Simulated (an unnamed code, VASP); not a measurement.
One calculation of EuO, two programs

```
CELL_PARAMETERS angstrom
0.00000 2.57187 2.57187
2.57187 0.00000 2.57187
2.57187 2.57187 0.00000
ATOMIC_POSITIONS crystal
Eu 0.00000 0.00000 0.00000
O 0.50000 0.50000 0.50000
```

Change from the starting cell: volume scaled by 1.05.

Alike in both runs: task single point; functional PBE; k mesh 14 × 14 × 14; occupations fermi-dirac, width 0.05 eV; collinear spin.

```csv
,VASP,unnamed code
version,VASP 6.6.1,unnamed code
potentials or method,"VASP PAW PBE potentials, release 64 (Eu, O), cutoff 600 eV","all-electron LAPW, scalar-relativistic"
```

```csv
,VASP,unnamed code,unnamed code less VASP
pressure (GPa),-4.3,-4.0,+0.29
net moment per atom (μB),3.48,3.49,+0.003
size of the moment on the site where the two differ most (μB),6.59,6.83,+0.246
```

Site moments also hang on the region over which each program counts them. The unnamed code ran all-electron here, and VASP with PAW potentials.

Spin-orbit coupling is off throughout.
